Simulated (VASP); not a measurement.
# Cu3N (Pm-3m) in VASP: a series of runs

Aim: see how the results for Cu3N move with the level of theory and the settings. Levels: PBE, PBEsol. Tasks: single point.

Program: VASP 6.6.1. These are calculated values, not measurements. Logs are shortened: lines on timing, memory, paths and dates and some standing lists are left out, and cuts for length are marked.

**1. The cell of the first run**

Symmetry: Pm-3m, No. 221, cubic system. The conventional cell has a = 3.756 Å, b = 3.756 Å, c = 3.756 Å, α = 90.00°, β = 90.00°, γ = 90.00°. Cu (site symmetry 4/mmm) has 2 N at 1.88 Å within 2.5 Å. Within 2.5 Å of N (site symmetry m-3m) lie 6 Cu at 1.88 Å.

**2. Single point, PBE (volume scaled by 0.96)**

File INCAR:

```
SYSTEM = Cu3N
PREC = Accurate
ENCUT = 600
EDIFF = 1E-6
ISMEAR = -1
SIGMA = 0.05
LREAL = .False.
LASPH = .True.
NELM = 120
ALGO = Normal
ISIF = 2
LWAVE = .False.
LCHARG = .False.
GGA = PE
NBANDS = 27
GGA_COMPAT = .False.
```

File KPOINTS:

```
Automatic mesh
0
Gamma
  7 7 7
  0 0 0
```

File POSCAR:

```
Cu3N
1.0
    3.7555477468      0.0000000000      0.0000000000
    0.0000000000      3.7555477468      0.0000000000
    0.0000000000      0.0000000000      3.7555477468
Cu N
3 1
Direct
    0.0000000000      0.0000000000      0.5000000000
    0.0000000000      0.5000000000      0.0000000000
    0.5000000000      0.0000000000      0.0000000000
    0.0000000000      0.0000000000      0.0000000000
```

Potentials or basis: VASP PAW PBE potentials, release 64 (Cu, N).

Command:

```console
$ cat potpaw_PBE.64/Cu/POTCAR potpaw_PBE.64/N/POTCAR > POTCAR
$ mpirun -np 1 vasp_std > vasp.out
```

OUTCAR:

```text
SYSTEM = Cu3N
   PREC = Accurate
   ENCUT = 600
   EDIFF = 1E-6
   ISMEAR = -1
   LREAL = .False.
   LASPH = .True.
   NELM = 120
   ISIF = 2
   GGA = PE

 ion  position               nearest neighbor table
   1  0.000  0.000  0.500-   4 1.88   4 1.88   2 2.66   2 2.66   3 2.66   3 2.66   2 2.66   2 2.66
                             3 2.66   3 2.66
   2  0.000  0.500  0.000-   4 1.88   4 1.88   1 2.66   1 2.66   1 2.66   3 2.66   3 2.66   1 2.66
                             3 2.66   3 2.66
   3  0.500  0.000  0.000-   4 1.88   4 1.88   1 2.66   1 2.66   2 2.66   1 2.66   2 2.66   2 2.66
                             1 2.66   2 2.66
   4  0.000  0.000  0.000-   1 1.88   2 1.88   3 1.88   1 1.88   2 1.88   3 1.88

  LATTYP: Found a simple cubic cell.
 ALAT       =     3.7555477468

  Lattice vectors:

 A1 = (   3.7555477468,   0.0000000000,   0.0000000000)
 A2 = (   0.0000000000,   3.7555477468,   0.0000000000)
 A3 = (   0.0000000000,   0.0000000000,   3.7555477468)

Analysis of symmetry for initial positions (statically):
=====================================================================
 Subroutine PRICEL returns:
 Original cell was already a primitive cell.

 Routine SETGRP: Setting up the symmetry group for a
 simple cubic supercell.

 Subroutine GETGRP returns: Found 48 space group operations
 (whereof 48 operations were pure point group operations)
 out of a pool of 48 trial point group operations.

The static configuration has the point symmetry O_h .

Analysis of symmetry for dynamics (positions and initial velocities):
=====================================================================
 Subroutine PRICEL returns:
 Original cell was already a primitive cell.

 Routine SETGRP: Setting up the symmetry group for a
 simple cubic supercell.

 Subroutine GETGRP returns: Found 48 space group operations
 (whereof 48 operations were pure point group operations)
 out of a pool of 48 trial point group operations.

The dynamic configuration has the point symmetry O_h .

 Subroutine INISYM returns: Found 48 space group operations
 (whereof 48 operations are pure point group operations),
 and found     1 'primitive' translations

----------------------------------------------------------------------------------------

                                     Primitive cell

  volume of cell :      52.9688

  direct lattice vectors                    reciprocal lattice vectors
     3.755547747  0.000000000  0.000000000     0.266272743  0.000000000  0.000000000
     0.000000000  3.755547747  0.000000000     0.000000000  0.266272743  0.000000000
     0.000000000  0.000000000  3.755547747     0.000000000  0.000000000  0.266272743

  length of vectors
     3.755547747  3.755547747  3.755547747     0.266272743  0.266272743  0.266272743

  position of ions in fractional coordinates (direct lattice)
     0.000000000  0.000000000  0.500000000
     0.000000000  0.500000000  0.000000000
     0.500000000  0.000000000  0.000000000
     0.000000000  0.000000000  0.000000000

  ion indices of the primitive-cell ions
   primitive index   ion index
                 1           1
                 2           2
                 3           3
                 4           4

----------------------------------------------------------------------------------------

 KPOINTS: Automatic mesh

Automatic generation of k-mesh.
 Grid dimensions read from file:
 generate k-points for:    7    7    7

 Generating k-lattice:

  Cartesian coordinates                     Fractional coordinates (reciprocal lattice)
     0.038038963  0.000000000  0.000000000     0.142857143  0.000000000  0.000000000
     0.000000000  0.038038963  0.000000000     0.000000000  0.142857143  0.000000000
     0.000000000  0.000000000  0.038038963     0.000000000  0.000000000  0.142857143

  Length of vectors
     0.038038963  0.038038963  0.038038963

  Shift w.r.t. Gamma in fractional coordinates (k-lattice)
     0.000000000  0.000000000  0.000000000

 Subroutine IBZKPT returns following result:
 ===========================================

 Found     20 irreducible k-points:

 Following reciprocal coordinates:
            Coordinates               Weight
  0.000000  0.000000  0.000000      1.000000
  0.142857  0.000000  0.000000      6.000000
  0.285714  0.000000  0.000000      6.000000
  0.428571  0.000000  0.000000      6.000000
  0.142857  0.142857  0.000000     12.000000
  0.285714  0.142857  0.000000     24.000000
[... 12 lines left out ...]
  0.428571  0.428571  0.285714     24.000000
  0.428571  0.428571  0.428571      8.000000
   k-points           NKPTS =     20   k-points in BZ     NKDIM =     20   number of bands    NBANDS=     27
   number of dos      NEDOS =    301   number of ions     NIONS =      4
   total plane-waves  NPLWV =  27000
   dimension x,y,z NGX =    30 NGY =   30 NGZ =   30
   dimension x,y,z NGXF=    60 NGYF=   60 NGZF=   60
   ions per type =               3   1
   NGX,Y,Z   is equivalent  to a cutoff of  13.28, 13.28, 13.28 a.u.
   NGXF,Y,Z  is equivalent  to a cutoff of  26.56, 26.56, 26.56 a.u.
 SYSTEM =  Cu3N
   PREC   = accura    normal or accurate (medium, high low for compatibility)
   ISTART =      0    job   : 0-new  1-cont  2-samecut
   ICHARG =      2    charge: 1-file 2-atom 10-const
   ISPIN  =      1    spin polarized calculation?
   LNONCOLLINEAR =      F non collinear calculations
   LSORBIT =      F    spin-orbit coupling
   LASPH  =      T    aspherical Exc in radial PAW
   ENCUT  =  600.0 eV  44.10 Ry    6.64 a.u.   7.50  7.50  7.50*2*pi/ulx,y,z
   NELM   =    120;   NELMIN=  2; NELMDL= -5     # of ELM steps
   EDIFF  = 0.1E-05   stopping-criterion for ELM
   LREAL  =      F    real-space projection
   EDIFFG = 0.1E-04   stopping-criterion for IOM
   NSW    =      0    number of steps for IOM
   IBRION =     -1    ionic relax: 0-MD 1-quasi-New 2-CG
   NFREE  =      0    steps in history (QN), initial steepest desc. (CG)
   ISIF   =      2    stress and relaxation
   ISYM   =      2    0-nonsym 1-usesym 2-fastsym
   POTIM  = 0.5000    time-step for ionic-motion
   TEBEG  =    0.0;   TEEND  =   0.0 temperature during run
   PSTRESS=    0.0 pullay stress
   NELECT =      38.0000    total number of electrons
   NUPDOWN=      -1.0000    fix difference up-down
   EMIN   =  10.00;   EMAX   =-10.00  energy-range for DOS
   EFERMI =   0.00;   METHOD = LEGACY
   ISMEAR =    -1;   SIGMA  =   0.05  broadening in eV -4-tet -1-fermi 0-gaus
   EFERMI_NEDOS =   21; number of points for ismear=-14 and -15
   IALGO  =     38    algorithm
   IMIX   =      4    mixing-type and parameters
     AMIX     =   0.40;   BMIX     =  1.00
     AMIX_MAG =   1.60;   BMIX_MAG =  1.00
  volume/ion in A,a.u.               =      13.24        89.36
  Fermi-wavevector in a.u.,A,eV,Ry     =   1.465535  2.769459 29.222480  2.147792
  Thomas-Fermi vector in A             =   2.581380
   LORBIT       =      0    0 simple, 1 ext, 2 COOP (PROOUT), +10 PAW based schemes
   GGA     = PE    functional components
   LHFCALC =     F    Hartree Fock is set to
   AEXX    =    0.0000 exact exchange contribution
   IVDW    =     0    specifies the selected vdW correction
   LEPSILON=     F    determine dielectric tensor
   LRPA    =     F    only Hartree local field effects (RPA)
 non-spin polarized calculation
  energy-cutoff  :      600.00
  volume of cell :       52.97
 maximum number of plane-waves:      1791
 NGX is ok and might be reduce to    30
   NGX = 15   NGY = 15   NGZ = 15

 number of electron      38.0000049 magnetization

 Free energy of the ion-electron system (eV)
  ---------------------------------------------------
  ext. energy  EPLUGINS =         0.00000000
  ---------------------------------------------------
  free energy    TOTEN  =       -18.31502890 eV

  energy without entropy =      -18.31501453  energy(sigma->0) =      -18.31502172

 E-fermi :   5.6381     XC(G=0): -11.0359

 val. band max:        5.1528133801   @ k =   0.4286   0.4286   0.4286
 cond. band min:       6.0768796383   @ k =   0.4286   0.4286   0.0000
 fundamental gap:      0.9240662581
 Fermi energy:         5.6381403447

 k-point     1 :       0.0000    0.0000    0.0000
  band No.  band energies     occupation
      1     -11.8382      2.00000
      2      -0.1207      2.00000
      3       0.3876      2.00000
      4       0.3876      2.00000
      5       0.3876      2.00000
      6       1.2969      2.00000
[... 19 lines left out ...]
     26      17.9831      0.00000
     27      17.9831      0.00000

 k-point     2 :       0.1429    0.0000    0.0000
  band No.  band energies     occupation
      1     -11.7589      2.00000
      2      -0.5079      2.00000
      3       0.1649      2.00000
      4       0.1649      2.00000
      5       0.2207      2.00000
      6       1.3191      2.00000
[... 19 lines left out ...]
     26      16.8522      0.00000
     27      17.1059      0.00000

 k-point     3 :       0.2857    0.0000    0.0000
  band No.  band energies     occupation
      1     -11.5696      2.00000
      2      -1.6010      2.00000
      3      -0.1596      2.00000
      4      -0.1596      2.00000
      5       0.6060      2.00000
      6       1.3715      2.00000
[... 19 lines left out ...]
     26      15.0268      0.00000
     27      15.8178      0.00000

 k-point     4 :       0.4286    0.0000    0.0000
  band No.  band energies     occupation
      1     -11.4049      2.00000
      2      -2.3285      2.00000
      3      -0.3510      2.00000
      4      -0.3510      2.00000
      5       1.1576      2.00000
      6       1.4165      2.00000
[... 19 lines left out ...]
     26      14.9948      0.00000
     27      14.9948      0.00000
[... 396 lines left out ...]
      4      -1.9218      2.00000
      5       1.7703      2.00000
      6       1.9679      2.00000
[... 19 lines left out ...]
     26      14.5136      0.00000
     27      19.2596      0.00000

 k-point    19 :       0.4286    0.4286    0.2857
  band No.  band energies     occupation
      1     -10.6745      2.00000
      2      -2.5779      2.00000
      3      -2.5682      2.00000
      4      -2.0342      2.00000
      5       1.7228      2.00000
      6       2.1127      2.00000
[... 19 lines left out ...]
     26      13.5812      0.00000
     27      18.4098      0.00000

 k-point    20 :       0.4286    0.4286    0.4286
  band No.  band energies     occupation
      1     -10.4969      2.00000
      2      -2.6404      2.00000
      3      -2.6404      2.00000
      4      -2.6209      2.00000
      5       1.6133      2.00000
      6       2.1969      2.00000
[... 19 lines left out ...]
     26      13.5867      0.00000
     27      17.2999      0.00000

------------------------ aborting loop because EDIFF is reached ----------------------------------------

  FORCE on cell =-STRESS in cart. coord.  units (eV):
  Direction    XX          YY          ZZ          XY          YZ          ZX
  --------------------------------------------------------------------------------------
  -------------------------------------------------------------------------------------
  Total        2.7239568      2.7239568      2.7239568     -0.0000000      0.0000000     -0.0000000
  in kB       82.3931177     82.3931177     82.3931177     -0.0000000      0.0000000     -0.0000000
  external PRESSURE =      82.3931177 kB  Pullay stress =       0.0000000 kB

 VOLUME and BASIS-vectors are now :
 -----------------------------------------------------------------------------
  energy-cutoff  :      600.00
  volume of cell :       52.97
      direct lattice vectors                 reciprocal lattice vectors
     3.755547747  0.000000000  0.000000000     0.266272743  0.000000000  0.000000000
     0.000000000  3.755547747  0.000000000     0.000000000  0.266272743  0.000000000
     0.000000000  0.000000000  3.755547747     0.000000000  0.000000000  0.266272743

 POSITION                                       TOTAL-FORCE (eV/Angst)
 -----------------------------------------------------------------------------------
      0.00000      0.00000      1.87777         0.000000      0.000000      0.000000
      0.00000      1.87777      0.00000         0.000000      0.000000      0.000000
      1.87777      0.00000      0.00000         0.000000      0.000000      0.000000
      0.00000      0.00000      0.00000         0.000000      0.000000      0.000000
 -----------------------------------------------------------------------------------
    total drift:                                0.000000      0.000000      0.000000

  FREE ENERGIE OF THE ION-ELECTRON SYSTEM (eV)
  ---------------------------------------------------
  free  energy   TOTEN  =       -18.3150288976 eV

  energy  without entropy=      -18.3150145333  energy(sigma->0) =      -18.31502172
```

It took 49 s on 1 thread of AMD EPYC 7R13, shared host; peak memory 0.15 GiB.

What came out:

```yaml
Free_energy: -18.3150 eV
Pressure: 8.2 GPa
Band_gap_on_the_k_mesh: 0.92 eV, indirect (least direct gap 1.31 eV)
```

 A k mesh can miss the band edges.

**3. Single point, PBE (volume scaled by 1.02)**

File INCAR:

```
SYSTEM = Cu3N
  PREC = Accurate
  ENCUT = 600
  EDIFF = 1E-6
  ISMEAR = -1
  SIGMA = 0.05
  LREAL = .False.
  LASPH = .True.
  NELM = 120
  ALGO = Normal
  ISIF = 2
  LWAVE = .False.
  LCHARG = .False.
  GGA = PE
  NBANDS = 27
  GGA_COMPAT = .False.
```

File KPOINTS:

```
regular mesh
0
Gamma
  7 7 7
  0 0 0
```

File POSCAR:

```
Cu3N
1.0
    3.8322126553      0.0000000000      0.0000000000
    0.0000000000      3.8322126553      0.0000000000
    0.0000000000      0.0000000000      3.8322126553
Cu N
3 1
Direct
    0.0000000000      0.0000000000      0.5000000000
    0.0000000000      0.5000000000      0.0000000000
    0.5000000000      0.0000000000      0.0000000000
    0.0000000000      0.0000000000      0.0000000000
```

Potentials or basis: VASP PAW PBE potentials, release 64 (Cu, N).

Command:

```console
$ cat potpaw_PBE.64/Cu/POTCAR potpaw_PBE.64/N/POTCAR > POTCAR
$ mpirun -np 1 vasp_std > vasp.out
```

Wall time 54 s (1 thread of AMD EPYC 7R13, shared host); peak memory 0.15 GiB.

Results (log left out):

```yaml
Free_energy: -18.3962 eV
Pressure: 0.3 GPa
Band_gap_on_the_k_mesh: 1.02 eV, indirect (least direct gap 1.41 eV)
```

Levels at points of the mesh, in eV from the valence-band top:
| k point | band 17 | band 18 | band 19 | band 20 | band 21 | band 22 |
| --- | --- | --- | --- | --- | --- | --- |
| (0.00, 0.00, 0.00) | -1.55 | -1.55 | -1.52 | 1.19 | 5.47 | 5.47 |

**4. Single point, PBEsol (volume scaled by 0.94)**

File INCAR:

```
SYSTEM = Cu3N
PREC = Accurate ; ENCUT = 600
EDIFF = 1E-6 ; ISMEAR = -1
SIGMA = 0.05 ; LREAL = .FALSE.
LASPH = .TRUE. ; NELM = 120
ALGO = Normal ; ISIF = 2
LWAVE = .FALSE. ; LCHARG = .TRUE.
GGA = PS ; LELF = .TRUE.
LVHAR = .TRUE. ; NBANDS = 27
GGA_COMPAT = .FALSE.
```

File KPOINTS:

```
Automatic mesh
0
G
  7 7 7
  0 0 0
```

File POSCAR:

```
Cu3N
1.0
    3.7292843159      0.0000000000      0.0000000000
    0.0000000000      3.7292843159      0.0000000000
    0.0000000000      0.0000000000      3.7292843159
Cu N
3 1
Direct
    0.0000000000      0.0000000000      0.5000000000
    0.0000000000      0.5000000000      0.0000000000
    0.5000000000      0.0000000000      0.0000000000
    0.0000000000      0.0000000000      0.0000000000
```

Command:

```console
$ cat potpaw_PBE.64/Cu/POTCAR potpaw_PBE.64/N/POTCAR > POTCAR
$ mpirun -np 1 vasp_std > vasp.out
```

It took 66 s on 1 thread of AMD EPYC 7R13, shared host; peak memory 0.15 GiB.

Results (log left out):

| Item | Value |
| --- | --- |
| Free energy | -20.4208 eV |
| Pressure | 4.8 GPa |
| Band gap on the k mesh | 0.86 eV, indirect (least direct gap 1.24 eV) |

Levels at points of the mesh, in eV from the valence-band top:
```
           k point  band 17  band 18  band 19  band 20  band 21  band 22
(0.00, 0.00, 0.00)    -1.70    -1.70    -1.64     1.49     5.83     5.83
```

Caveat: the PAW data sets were made with another functional, which shifts forces and pressure a little. A k mesh can miss the band edges.

(Continued in part 2 of 3.)
